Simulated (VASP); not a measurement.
Wanted: the native input for a VASP 6.6.1 run.

| Item | Value |
| --- | --- |
| Task | single point |
| Functional | r2SCAN |
| Potentials or basis | VASP PAW PBE potentials, release 64 (Ru_pv) |
| Cutoff | 550 eV |
| k mesh | 18 × 18 × 10 |
| Occupations | gaussian, width 0.1 eV |
| Spin | no spin polarisation |
| Dipole correction | no |
| Further INCAR settings | ALGO = Normal; EDIFF = 1e-06; NBANDS = 21 |

The system is Ru.

```
CELL_PARAMETERS angstrom
2.70368 0.00000 0.00000
-1.35184 2.34145 0.00000
0.00000 0.00000 4.26789
ATOMIC_POSITIONS crystal
Ru 0.33333 0.66667 0.25000
Ru 0.66667 0.33333 0.75000
```

One way to write it, as run:

POSCAR

```
Ru
1.0
    2.7036784610      0.0000000000      0.0000000000
   -1.3518392305      2.3414542309      0.0000000000
    0.0000000000      0.0000000000      4.2678925381
Ru
2
Direct
    0.3333333333      0.6666666667      0.2500000000
    0.6666666667      0.3333333333      0.7500000000
```

INCAR.step1

```
SYSTEM = Ru
PREC = Accurate
ENCUT = 550
ISMEAR = 0
SIGMA = 0.1
LREAL = .False.
LASPH = .True.
NELM = 120
NBANDS = 21
GGA = PE
ALGO = Normal
EDIFF = 1E-5
LWAVE = .True.
LCHARG = .False.
GGA_COMPAT = .False.
```

INCAR.step2

```
SYSTEM = Ru
PREC = Accurate
ENCUT = 550
EDIFF = 1E-6
ISMEAR = 0
SIGMA = 0.1
LREAL = .False.
LASPH = .True.
NELM = 120
ALGO = Normal
ISIF = 2
LWAVE = .False.
LCHARG = .True.
METAGGA = R2SCAN
LMIXTAU = .True.
LELF = .True.
LVHAR = .True.
NBANDS = 21
ISTART = 1
GGA_COMPAT = .False.
```

KPOINTS

```
Automatic mesh
0
Gamma
  18 18 10
  0 0 0
```

Potentials or basis: VASP PAW PBE potentials, release 64 (Ru_pv).

Command:

```bash
$ cat potpaw_PBE.64/Ru_pv/POTCAR > POTCAR
$ cp INCAR.step1 INCAR
$ mpirun -np 1 vasp_std > vasp.out
$ cp INCAR.step2 INCAR
$ mpirun -np 1 vasp_std > vasp.out
```

Results of the run:

```
Pressure               : 1.0 GPa
Band gap on the k mesh : zero (bands 14 and 15 overlap by 3.28 eV)
```

Caveat: the PAW data sets were made with another functional, which shifts forces and pressure a little.

Run time: 6.5 min on 1 thread of Intel(R) Xeon(R) Processor (Emerald Rapids) (shared host), peak memory 0.24 GiB.
